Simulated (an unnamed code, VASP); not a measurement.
## TaCdO3 in VASP and in the unnamed code

The input POSCAR:

```
TaCdO3
1.0
    5.4594226200     -0.1154838800      0.1013053400
   -2.8297237600      4.9270964700     -0.0227196700
    0.1504583500     -3.2195571800      4.6583330200
Ta O Cd
2 6 2
Direct
    0.0045220000      0.9984750000      0.9897580000
    0.4991890000      0.9975450000      0.4964350000
    0.8126410000      0.5122910000      0.7582270000
    0.2400610000      0.0522090000      0.7449050000
    0.7023990000      0.9446330000      0.7548720000
    0.7440040000      0.9430350000      0.2497750000
    0.2061080000      0.5124710000      0.2511950000
    0.3084540000      0.0583210000      0.2596000000
    0.2537570000      0.5006310000      0.7451630000
    0.7437320000      0.4934220000      0.2414850000
```

INCAR.step1

```
SYSTEM = TaCdO3
  ALGO = Normal
  EDIFF = 1E-4
  ENCUT = 520
  GGA = PE
  ISMEAR = -5
  LASPH = .TRUE.
  LCHARG = .FALSE.
  LREAL = .FALSE.
  LWAVE = .TRUE.
  NBANDS = 52
  NELM = 100
  PREC = Accurate
  SIGMA = 0.1
```

Contents of INCAR.step2:

```
SYSTEM = TaCdO3
  ALGO = Normal
  EDIFF = 1E-6
  ENCUT = 520
  ISIF = 2
  ISMEAR = -5
  ISTART = 1
  LASPH = .TRUE.
  LCHARG = .TRUE.
  LELF = .TRUE.
  LMIXTAU = .TRUE.
  LREAL = .FALSE.
  LVHAR = .TRUE.
  LWAVE = .FALSE.
  METAGGA = R2SCAN
  NBANDS = 52
  NELM = 100
  PREC = Accurate
  SIGMA = 0.1
```

Contents of KPOINTS:

```
k-points
0
G
  4 5 4
  0 0 0
```

Input for the unnamed code:

```yaml
crystal:
  lattice:
    - [5.45942262, -0.11548388, 0.10130534]
    - [-2.82972376, 4.92709647, -0.02271967]
    - [0.15045835, -3.21955718, 4.65833302]
  atoms:
    - { symbol: Ta, position: [0.004522, 0.998475, 0.989758] }
    - { symbol: Ta, position: [0.499189, 0.997545, 0.496435] }
    - { symbol: O, position: [0.812641, 0.512291, 0.758227] }
    - { symbol: O, position: [0.240061, 0.052209, 0.744905] }
    - { symbol: O, position: [0.702399, 0.944633, 0.754872] }
    - { symbol: O, position: [0.744004, 0.943035, 0.249775] }
    - { symbol: O, position: [0.206108, 0.512471, 0.251195] }
    - { symbol: O, position: [0.308454, 0.058321, 0.2596] }
    - { symbol: Cd, position: [0.253757, 0.500631, 0.745163] }
    - { symbol: Cd, position: [0.743732, 0.493422, 0.241485] }
kpoints:
  mp_grid: { grid: [4, 5, 4], shift: [0.0, 0.0, 0.0] }
magnetization:
  spin_polarized: false
scf:
  occupations: { method: tetrahedron }
  lower_state_search: "off"
  max_iter: 200
hamiltonian:
  pseudopotentials: { kind: paw }
  xc: r2scan
basis:
  ecutwfc: 500
  fft_grid_basis: typed
output:
  forces: true
  stress: true
  eigenvalues: true
  bader: true
  populations: true
  elf: true
  write_potential: true
  volumetric_format: npy
  dos:
    e_range: [-12, 8]
    de: 0.05
    projected: { site_lists: { Cd: [Cd], O: [O], Ta: [Ta] } }
checkpoint:
  read: saved_state
```

Alike in both runs: task single point; functional r2SCAN; k mesh 4 × 5 × 4; occupations tetrahedron; no spin polarisation.

|  | VASP | unnamed code |
| --- | --- | --- |
| version | VASP 6.6.1 | unnamed code |
| potentials or method | VASP PAW PBE potentials, release 64 (Ta_pv, O, Cd) | PAW plane waves |
| plane-wave cutoff (eV) | 520 | 500 |
| valence electrons in the cell | 82 | 102 |

The unnamed code gave:

```
pressure (GPa)                                                : 3.2
traceless stress, the component that is largest in VASP (GPa) : -6.75
rms of the force components (eV/Å)                            : 0.545
```

Task: What did VASP give for the same quantities?

Result: Pressure (GPa): 4.5; traceless stress, the component that is largest in VASP (GPa): -6.90; rms of the force components (eV/Å): 0.572.

VASP's potentials were made for PBE, not for r2SCAN. Atom by atom the forces differ by 0.032 eV/Å (rms over components). The functional is the same, so the differences come from potentials, cutoffs and numerics. VASP's potentials hold 82 valence electrons a cell and the unnamed code's 102, so a difference there can come from the potentials and not from the codes. The unnamed code's warnings: band table not solved further, product built on unsolved table, tetrahedron derivatives may miss energy slope.

Neither program's run includes spin-orbit coupling.
